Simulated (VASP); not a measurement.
Input of a VASP 6.6.1 run:

Contents of POSCAR:

```
Ni
1.0
    0.0000000000      1.7710500000      1.7710500000
    1.7710500000      0.0000000000      1.7710500000
    1.7710500000      1.7710500000      0.0000000000
Ni
1
Direct
    0.0000000000      0.0000000000      0.0000000000
```

Contents of INCAR.step1:

```
ALGO = Normal
EDIFF = 1E-4
ENCUT = 520
GGA = PE
ISMEAR = -1
LASPH = T
LCHARG = F
LREAL = F
LWAVE = T
NBANDS = 11
NELM = 100
PREC = Accurate
SIGMA = 5E-4
```

The input INCAR.step2:

```
ALGO = Normal
EDIFF = 1E-7
ENCUT = 520
ISIF = 2
ISMEAR = -1
ISTART = 1
LASPH = T
LCHARG = F
LMIXTAU = T
LREAL = F
LWAVE = F
METAGGA = R2SCAN
NBANDS = 11
NELM = 100
PREC = Accurate
SIGMA = 5E-4
```

File KPOINTS:

```
k-points
0
Gamma
  13 13 13
```

Potentials or basis: VASP PAW PBE potentials, release 64 (Ni).

Run with:

```bash
$ cat potpaw_PBE.64/Ni/POTCAR > POTCAR
$ cp INCAR.step1 INCAR
$ mpirun -np 1 vasp_std > vasp.out
$ cp INCAR.step2 INCAR
$ mpirun -np 1 vasp_std > vasp.out
```

What does it give for the pressure?

-12.7 GPa.

Predict the band gap on the k mesh.

zero (band 5 reaches 8.84 eV, above the bottom of band 6 at 7.83 eV).

Caveat: the PAW data sets were made with another functional, which shifts forces and pressure a little; the run has no spin polarisation. Spin polarisation is off, so any magnetic state and its effect on volume and gap are missing.

Run time: the r2SCAN single point behind this needed 26 s of wall time on one MPI rank of Intel Xeon 6975P-C (Granite Rapids). The host was shared, so the time is rough.
